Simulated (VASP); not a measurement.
# Li16B (a cell with a defect) in VASP: notebook

Runs on Li16B (a cell with a defect). Level: PBE. Tasks: relaxation of the atoms.

Program: VASP 6.6.1. These are calculated values, not measurements. Logs are shortened: lines on timing, memory, paths and dates and some standing lists are left out, and cuts for length are marked.

### 1 The cell of the first run

The cell holds a defect, 17 atoms: a = 6.980 Å, b = 6.980 Å, c = 6.980 Å, α = 90.00°, β = 90.00°, γ = 90.00°.

### 2 Relaxation of the atoms, PBE

INCAR

```
SYSTEM = Li16B
PREC = Accurate
ENCUT = 520
EDIFF = 1E-6
ISMEAR = 0
SIGMA = 0.05
LREAL = Auto
LASPH = .True.
NELM = 100
ALGO = Normal
ISIF = 2
LWAVE = .False.
LCHARG = .False.
GGA = PE
IBRION = 2
NSW = 80
EDIFFG = -0.03
KPAR = 4
```

KPOINTS

```
Automatic mesh
0
Gamma
  4 4 4
  0 0 0
```

POSCAR

```
Li16B
1.0
    6.9800000000      0.0000000000      0.0000000000
    0.0000000000      6.9800000000      0.0000000000
    0.0000000000      0.0000000000      6.9800000000
Li B
16 1
Direct
    0.0000000000      0.0000000000      0.0000000000
    0.5000000000      0.0000000000      0.0000000000
    0.0000000000      0.5000000000      0.0000000000
    0.0000000000      0.0000000000      0.5000000000
    0.2500000000      0.2500000000      0.2500000000
    0.5000000000      0.5000000000      0.0000000000
    0.5000000000      0.0000000000      0.5000000000
    0.7500000000      0.2500000000      0.2500000000
    0.0000000000      0.5000000000      0.5000000000
    0.2500000000      0.7500000000      0.2500000000
    0.2500000000      0.2500000000      0.7500000000
    0.5000000000      0.5000000000      0.5000000000
    0.7500000000      0.7500000000      0.2500000000
    0.7500000000      0.2500000000      0.7500000000
    0.2500000000      0.7500000000      0.7500000000
    0.7500000000      0.7500000000      0.7500000000
    0.0108758000      0.7547104000      0.1252331000
```

Potentials or basis: VASP PAW PBE potentials, release 64 (Li_sv, B).

The run is started by

```bash
$ cat potpaw_PBE.64/Li_sv/POTCAR potpaw_PBE.64/B/POTCAR > POTCAR
$ mpirun -np 4 vasp_std > vasp.out
```

OUTCAR:

```text
SYSTEM = Li16B
   PREC = Accurate
   ENCUT = 520
   EDIFF = 1E-6
   ISMEAR = 0
   LREAL = Auto
   LASPH = .True.
   NELM = 100
   ISIF = 2
   GGA = PE
   IBRION = 2
   NSW = 80
   EDIFFG = -0.03

 ion  position               nearest neighbor table
   1  0.000  0.000  0.000-  17 1.92
   2  0.500  0.000  0.000-
   3  0.000  0.500  0.000-  17 1.98
   4  0.000  0.000  0.500-
   5  0.250  0.250  0.250-
   6  0.500  0.500  0.000-
   7  0.500  0.000  0.500-
   8  0.750  0.250  0.250-
   9  0.000  0.500  0.500-
  10  0.250  0.750  0.250-  17 1.88
  11  0.250  0.250  0.750-
  12  0.500  0.500  0.500-
  13  0.750  0.750  0.250-  17 2.02
  14  0.750  0.250  0.750-
  15  0.250  0.750  0.750-
  16  0.750  0.750  0.750-
  17  0.011  0.755  0.125-  10 1.88   1 1.92   3 1.98  13 2.02

  LATTYP: Found a simple cubic cell.
 ALAT       =     6.9800000000

  Lattice vectors:

 A1 = (   6.9800000000,   0.0000000000,   0.0000000000)
 A2 = (   0.0000000000,   6.9800000000,   0.0000000000)
 A3 = (   0.0000000000,   0.0000000000,   6.9800000000)

Analysis of symmetry for initial positions (statically):
=====================================================================
 Subroutine PRICEL returns:
 Original cell was already a primitive cell.

 Routine SETGRP: Setting up the symmetry group for a
 simple cubic supercell.

 Subroutine GETGRP returns: Found  1 space group operations
 (whereof  1 operations were pure point group operations)
 out of a pool of 48 trial point group operations.

The static configuration has the point symmetry C_1 .

Analysis of symmetry for dynamics (positions and initial velocities):
=====================================================================
 Subroutine PRICEL returns:
 Original cell was already a primitive cell.

 Routine SETGRP: Setting up the symmetry group for a
 simple cubic supercell.

 Subroutine GETGRP returns: Found  1 space group operations
 (whereof  1 operations were pure point group operations)
 out of a pool of 48 trial point group operations.

The dynamic configuration has the point symmetry C_1 .

 Subroutine INISYM returns: Found  1 space group operations
 (whereof  1 operations are pure point group operations),
 and found     1 'primitive' translations

----------------------------------------------------------------------------------------

                                     Primitive cell

  volume of cell :     340.0684

  direct lattice vectors                    reciprocal lattice vectors
     6.980000000  0.000000000  0.000000000     0.143266476  0.000000000  0.000000000
     0.000000000  6.980000000  0.000000000     0.000000000  0.143266476  0.000000000
     0.000000000  0.000000000  6.980000000     0.000000000  0.000000000  0.143266476

  length of vectors
     6.980000000  6.980000000  6.980000000     0.143266476  0.143266476  0.143266476

  position of ions in fractional coordinates (direct lattice)
     0.000000000  0.000000000  0.000000000
     0.500000000  0.000000000  0.000000000
     0.000000000  0.500000000  0.000000000
     0.000000000  0.000000000  0.500000000
     0.250000000  0.250000000  0.250000000
     0.500000000  0.500000000  0.000000000
[... 9 lines left out ...]
     0.750000000  0.750000000  0.750000000
     0.010875800  0.754710400  0.125233100

  ion indices of the primitive-cell ions
   primitive index   ion index
                 1           1
                 2           2
                 3           3
                 4           4
                 5           5
                 6           6
[... 9 lines left out ...]
                16          16
                17          17

----------------------------------------------------------------------------------------

 KPOINTS: Automatic mesh

Automatic generation of k-mesh.
 Grid dimensions read from file:
 generate k-points for:    4    4    4

 Generating k-lattice:

  Cartesian coordinates                     Fractional coordinates (reciprocal lattice)
     0.035816619  0.000000000  0.000000000     0.250000000  0.000000000  0.000000000
     0.000000000  0.035816619  0.000000000     0.000000000  0.250000000  0.000000000
     0.000000000  0.000000000  0.035816619     0.000000000  0.000000000  0.250000000

  Length of vectors
     0.035816619  0.035816619  0.035816619

  Shift w.r.t. Gamma in fractional coordinates (k-lattice)
     0.000000000  0.000000000  0.000000000

 Subroutine IBZKPT returns following result:
 ===========================================

 Found     36 irreducible k-points:

 Following reciprocal coordinates:
            Coordinates               Weight
  0.000000  0.000000  0.000000      1.000000
  0.250000  0.000000  0.000000      2.000000
  0.000000  0.250000  0.000000      2.000000
  0.000000  0.000000  0.250000      2.000000
  0.500000  0.000000  0.000000      1.000000
  0.000000  0.500000  0.000000      1.000000
[... 16 lines left out ...]
  0.250000  0.250000  0.250000      2.000000
[... 31 lines left out ...]
   NELECT =      51.0000    total number of electrons
   NUPDOWN=      -1.0000    fix difference up-down
   EMIN   =  10.00;   EMAX   =-10.00  energy-range for DOS
   EFERMI =   0.00;   METHOD = LEGACY
   ISMEAR =     0;   SIGMA  =   0.05  broadening in eV -4-tet -1-fermi 0-gaus
   EFERMI_NEDOS =   21; number of points for ismear=-14 and -15
   IALGO  =     38    algorithm
   IMIX   =      4    mixing-type and parameters
     AMIX     =   0.40;   BMIX     =  1.00
     AMIX_MAG =   1.60;   BMIX_MAG =  1.00
  volume/ion in A,a.u.               =      20.00       134.99
  Fermi-wavevector in a.u.,A,eV,Ry     =   0.869780  1.643646 10.293044  0.756517
  Thomas-Fermi vector in A             =   1.988651
   LORBIT       =      0    0 simple, 1 ext, 2 COOP (PROOUT), +10 PAW based schemes
   GGA     = PE    functional components
   LHFCALC =     F    Hartree Fock is set to
   AEXX    =    0.0000 exact exchange contribution
   IVDW    =     0    specifies the selected vdW correction
   LEPSILON=     F    determine dielectric tensor
   LRPA    =     F    only Hartree local field effects (RPA)
 conjugate gradient relaxation of ions
 non-spin polarized calculation
 Gauss-broadening in eV      SIGMA  =   0.05
  energy-cutoff  :      520.00
  volume of cell :      340.07
 maximum number of plane-waves:      9183
 NGX is ok and might be reduce to    54

--------------------------------------- Ionic step        1  -------------------------------------------

 number of electron      50.9999920 magnetization

 Free energy of the ion-electron system (eV)
  ---------------------------------------------------
  ext. energy  EPLUGINS =         0.00000000
  ---------------------------------------------------
  free energy    TOTEN  =       -34.31686238 eV

  energy without entropy =      -34.30132335  energy(sigma->0) =      -34.30909286

------------------------ aborting loop because EDIFF is reached ----------------------------------------

  FORCE on cell =-STRESS in cart. coord.  units (eV):
  Direction    XX          YY          ZZ          XY          YZ          ZX
  --------------------------------------------------------------------------------------
  -------------------------------------------------------------------------------------
  Total        1.0733573      0.9306446     -2.0248267     -0.0501397     -0.3785017      0.8776177
  in kB        5.0569497      4.3845819     -9.5396441     -0.2362250     -1.7832495      4.1347539
  external PRESSURE =      -0.0327042 kB  Pullay stress =       0.0000000 kB
[... 134 lines left out ...]
  FREE ENERGIE OF THE ION-ELECTRON SYSTEM (eV)
  ---------------------------------------------------
  free  energy   TOTEN  =       -34.7317421386 eV

  energy  without entropy=      -34.7186477457  energy(sigma->0) =      -34.72519494

[... ionic steps 4 to 17 ...]

--------------------------------------- Ionic step       18  -------------------------------------------

 number of electron      50.9999990 magnetization

------------------------ aborting loop because EDIFF is reached ----------------------------------------

  FORCE on cell =-STRESS in cart. coord.  units (eV):
  Direction    XX          YY          ZZ          XY          YZ          ZX
  --------------------------------------------------------------------------------------
  -------------------------------------------------------------------------------------
  Total       -0.7030788     -0.6486638     -2.9140495     -0.0033804     -0.0310487      0.0710096
  in kB       -3.3124421     -3.0560748    -13.7290736     -0.0159261     -0.1462810      0.3345502
  external PRESSURE =      -6.6991968 kB  Pullay stress =       0.0000000 kB
[... 87 lines left out ...]
  energy  without entropy=      -35.3429137058  energy(sigma->0) =      -35.34800715

--------------------------------------- Ionic step       20  -------------------------------------------

 number of electron      50.9999974 magnetization

 Free energy of the ion-electron system (eV)
  ---------------------------------------------------
  ext. energy  EPLUGINS =         0.00000000
  ---------------------------------------------------
  free energy    TOTEN  =       -35.35559770 eV

  energy without entropy =      -35.34497841  energy(sigma->0) =      -35.35028806

 E-fermi :   0.5500     XC(G=0):  -7.0683

 val. band max:        0.5482575603   @ k =   0.5000   0.0000   0.5000
 cond. band min:       0.5501923875   @ k =   0.0000   0.5000   0.5000
 fundamental gap:      0.0019348273
 Fermi energy:         0.5499685740

 k-point     1 :       0.0000    0.0000    0.0000
  band No.  band energies     occupation
      1     -46.1563      2.00000
      2     -46.1502      2.00000
      3     -46.1494      2.00000
      4     -46.1479      2.00000
      5     -46.1119      2.00000
      6     -46.1061      2.00000
[... 877 lines left out ...]
     33       2.8066      0.00000
     34       3.1145      0.00000

 [... further k-points ...]

------------------------ aborting loop because EDIFF is reached ----------------------------------------

  FORCE on cell =-STRESS in cart. coord.  units (eV):
  Direction    XX          YY          ZZ          XY          YZ          ZX
  --------------------------------------------------------------------------------------
  -------------------------------------------------------------------------------------
  Total       -0.7470451     -0.7499889     -2.9140608     -0.0030198     -0.0301658      0.0606930
  in kB       -3.5195823     -3.5334514    -13.7291270     -0.0142272     -0.1421213      0.2859454
  external PRESSURE =      -6.9273869 kB  Pullay stress =       0.0000000 kB
[... 32 lines left out ...]
  FREE ENERGIE OF THE ION-ELECTRON SYSTEM (eV)
  ---------------------------------------------------
  free  energy   TOTEN  =       -35.3555977036 eV

  energy  without entropy=      -35.3449784103  energy(sigma->0) =      -35.35028806

 reached required accuracy - stopping structural energy minimisation
```

Run time: 36 min. Hardware: 4 MPI ranks of Intel Xeon Platinum 8488C (Sapphire Rapids), shared host; peak memory 0.56 GiB.

What came out:

* Free energy: -35.3556 eV
* Energy gained by relaxing: 61.1 meV/atom
* Ionic steps: 20
* Largest force after relaxing: 0.021 eV/Å
* Band gap on the k mesh: zero (an odd number of electrons rules out a gap without spin polarisation)

Forces on the atoms (eV/Å):
```
Li   0.002 -0.010 -0.002
Li   0.004  0.010 -0.001
Li   0.001  0.008 -0.003
Li   0.001 -0.004 -0.004
Li   0.014  0.001  0.002
Li   0.002 -0.008  0.000
Li  -0.001 -0.007  0.003
Li  -0.004  0.002  0.000
Li   0.001  0.002 -0.003
Li  -0.021  0.003  0.003
Li  -0.004 -0.003 -0.002
Li  -0.003  0.007  0.002
Li   0.020  0.002 -0.001
Li   0.009 -0.002 -0.003
Li  -0.008  0.000  0.003
Li   0.002  0.000  0.003
B   -0.015  0.000  0.003
```

Step by step:
```csv
step,energy change (eV),largest force (eV/Å),pressure (GPa)
1,0.0000,1.5597,0.00
2,-0.2355,0.7640,-0.31
3,-0.4149,0.6971,-0.78
4,-0.4950,0.3257,-0.90
5,-0.5476,0.4425,-1.06
6,-0.6164,0.3985,-1.07
7,-0.7497,0.3489,-0.99
8,-0.5828,0.7753,-0.29
9,-0.7684,0.3828,-0.91
10,-0.8327,0.1832,-0.86
11,-0.8357,0.3302,-0.83
12,-0.9015,0.2607,-0.79
13,-0.9600,0.1927,-0.64
14,-0.9946,0.1752,-0.61
15,-0.9966,0.2737,-0.60
16,-1.0221,0.1047,-0.63
17,-1.0279,0.1356,-0.63
18,-1.0355,0.0404,-0.67
19,-1.0362,0.0690,-0.69
20,-1.0387,0.0211,-0.69
```

Final structure:
```cif
data_structure
_symmetry_space_group_name_H-M 'P 1'
_symmetry_Int_Tables_number 1
_cell_length_a 6.9800
_cell_length_b 6.9800
_cell_length_c 6.9800
_cell_angle_alpha 90.000
_cell_angle_beta 90.000
_cell_angle_gamma 90.000
_cell_volume 340.07
loop_
_atom_site_label
_atom_site_type_symbol
_atom_site_fract_x
_atom_site_fract_y
_atom_site_fract_z
_atom_site_occupancy
Li1 Li 0.00037 0.04329 0.01440 1
Li2 Li 0.49810 0.02408 0.98160 1
Li3 Li 0.00075 0.45907 0.01624 1
Li4 Li 0.00073 0.95453 0.42408 1
Li5 Li 0.27456 0.24858 0.26809 1
Li6 Li 0.49811 0.47535 0.98175 1
Li7 Li 0.50211 0.97386 0.53875 1
Li8 Li 0.72445 0.24898 0.26766 1
Li9 Li 0.00086 0.54637 0.42405 1
Li10 Li 0.29473 0.75000 0.23656 1
Li11 Li 0.22345 0.25088 0.71101 1
Li12 Li 0.50188 0.52593 0.53776 1
Li13 Li 0.70942 0.75025 0.23348 1
Li14 Li 0.77644 0.25125 0.71296 1
Li15 Li 0.20497 0.75045 0.82563 1
Li16 Li 0.79673 0.75021 0.82597 1
B1 B 0.00322 0.75163 0.12525 1
```

Caveat: the cutoff is under 1.25 times the usual one of these potentials, so pressure, stress and relaxed cells hold a basis-set (Pulay) error.

### 3 Relaxation of the atoms, PBE

INCAR

```
PREC = Accurate
ENCUT = 520
EDIFF = 1E-6
ISMEAR = 0
SIGMA = 0.05
LREAL = Auto
LASPH = True
NELM = 100
ALGO = Normal
ISIF = 2
LWAVE = False
LCHARG = False
GGA = PE
IBRION = 2
NSW = 80
EDIFFG = -0.03
KPAR = 4
```

KPOINTS

```
regular mesh
0
Gamma
  4 4 4
```

Edit POSCAR of step 2 so:

```diff
@@ -24,2 +24,2 @@
     0.7500000000      0.7500000000      0.7500000000
-    0.0108758000      0.7547104000      0.1252331000
+   -0.0020002200      0.8766809500      0.2456485700
```

Potentials or basis: VASP PAW PBE potentials, release 64 (Li_sv, B).

The run is started by

```bash
$ cat potpaw_PBE.64/Li_sv/POTCAR potpaw_PBE.64/B/POTCAR > POTCAR
$ mpirun -np 4 vasp_std > vasp.out
```

Wall time 51 min (4 MPI ranks of Intel Xeon Platinum 8488C (Sapphire Rapids), shared host); peak memory 0.57 GiB.

The run converged. Its results:

```
Free energy                  : -35.3557 eV
Energy gained by relaxing    : 59.6 meV/atom
Ionic steps                  : 27
Largest force after relaxing : 0.026 eV/Å
Band gap on the k mesh       : zero (an odd number of electrons rules out a gap without spin polarisation)
```

Forces on the atoms (eV/Å):
```
Li  -0.001  0.015 -0.005
Li  -0.001  0.001 -0.011
Li   0.000  0.001  0.002
Li   0.000  0.010  0.000
Li   0.002  0.004  0.001
Li   0.002 -0.002  0.002
Li  -0.002 -0.002  0.009
Li  -0.001  0.002  0.000
Li  -0.001  0.001 -0.002
Li  -0.025 -0.008  0.000
Li  -0.004  0.001  0.002
Li   0.002  0.001 -0.003
Li   0.010 -0.014 -0.001
Li   0.004  0.000  0.001
Li   0.011  0.001  0.000
Li  -0.013  0.000  0.000
B    0.017 -0.010  0.004
```

Step by step:
```
step  energy change (eV)  largest force (eV/Å)  pressure (GPa)
   1              0.0000                1.2810           -0.02
   2             -0.2084                0.7449           -0.30
   3             -0.4363                0.3246           -0.85
   4             -0.4393                0.3322           -0.89
   5             -0.4895                0.3058           -0.93
   6             -0.5740                0.4053           -1.00
   7             -0.5811                0.6069           -1.00
   8             -0.6220                0.5361           -1.01
   9             -0.7168                0.3379           -1.00
  10             -0.7635                0.2949           -0.79
  11             -0.7716                0.2411           -0.88
  12             -0.8045                0.2013           -0.87
  13             -0.8641                0.3288           -0.78
  14             -0.8713                0.5075           -0.72
  15             -0.8961                0.3974           -0.71
  16             -0.9389                0.1344           -0.64
  17             -0.9426                0.1324           -0.61
  18             -0.9563                0.1169           -0.62
  19             -0.9815                0.1721           -0.61
  20             -0.9602                0.5851           -0.56
  21             -0.9853                0.2797           -0.60
  22             -0.9988                0.1486           -0.62
  23             -1.0064                0.0936           -0.64
  24             -1.0065                0.0985           -0.64
  25             -1.0102                0.0512           -0.65
  26             -1.0121                0.0661           -0.67
  27             -1.0136                0.0264           -0.68
```

Final structure:
```cif
data_structure
_symmetry_space_group_name_H-M 'P 1'
_symmetry_Int_Tables_number 1
_cell_length_a 6.9800
_cell_length_b 6.9800
_cell_length_c 6.9800
_cell_angle_alpha 90.000
_cell_angle_beta 90.000
_cell_angle_gamma 90.000
_cell_volume 340.07
loop_
_atom_site_label
_atom_site_type_symbol
_atom_site_fract_x
_atom_site_fract_y
_atom_site_fract_z
_atom_site_occupancy
Li1 Li 0.99999 0.98444 0.95695 1
Li2 Li 0.50040 0.01884 0.97564 1
Li3 Li 0.99982 0.57651 0.04588 1
Li4 Li 0.99984 0.98306 0.54127 1
Li5 Li 0.20335 0.17369 0.24971 1
Li6 Li 0.49956 0.46145 0.02673 1
Li7 Li 0.50042 0.01878 0.52478 1
Li8 Li 0.79630 0.17380 0.24965 1
Li9 Li 0.99995 0.57644 0.45321 1
Li10 Li 0.29274 0.76653 0.24968 1
Li11 Li 0.22299 0.28806 0.74927 1
Li12 Li 0.49953 0.46195 0.47344 1
Li13 Li 0.70672 0.76594 0.24990 1
Li14 Li 0.77702 0.28851 0.74934 1
Li15 Li 0.27519 0.73189 0.75073 1
Li16 Li 0.72509 0.73180 0.75080 1
B1 B 0.99909 0.87500 0.24865 1
```

Levels at points of the mesh, in eV from the Fermi level:
```tsv
k point	band 23	band 24	band 25	band 26	band 27	band 28	band 29	band 30
(0.00, 0.00, 0.00)	-1.04	-0.31	-0.27	0.17	0.17	0.37	0.48	1.11
(0.50, 0.00, 0.00)	-0.61	-0.53	-0.51	-0.51	0.36	0.40	0.60	1.12
(0.00, 0.50, 0.00)	-0.56	-0.47	-0.44	-0.44	0.33	0.68	1.13	1.30
(0.00, 0.00, 0.50)	-0.61	-0.52	-0.52	-0.51	0.36	0.39	0.60	1.12
(0.50, 0.50, 0.00)	-0.51	-0.35	-0.15	0.00	0.06	0.34	0.43	0.93
(0.00, 0.50, 0.50)	-0.51	-0.35	-0.15	0.00	0.06	0.34	0.43	0.93
(0.50, 0.00, 0.50)	-0.44	-0.44	-0.02	-0.01	-0.01	0.03	0.80	0.81
(0.50, 0.50, 0.50)	-1.61	-1.61	0.31	0.32	0.40	1.31	2.23	2.32
```

Caveat: the cutoff is under 1.25 times the usual one of these potentials, so pressure, stress and relaxed cells hold a basis-set (Pulay) error.
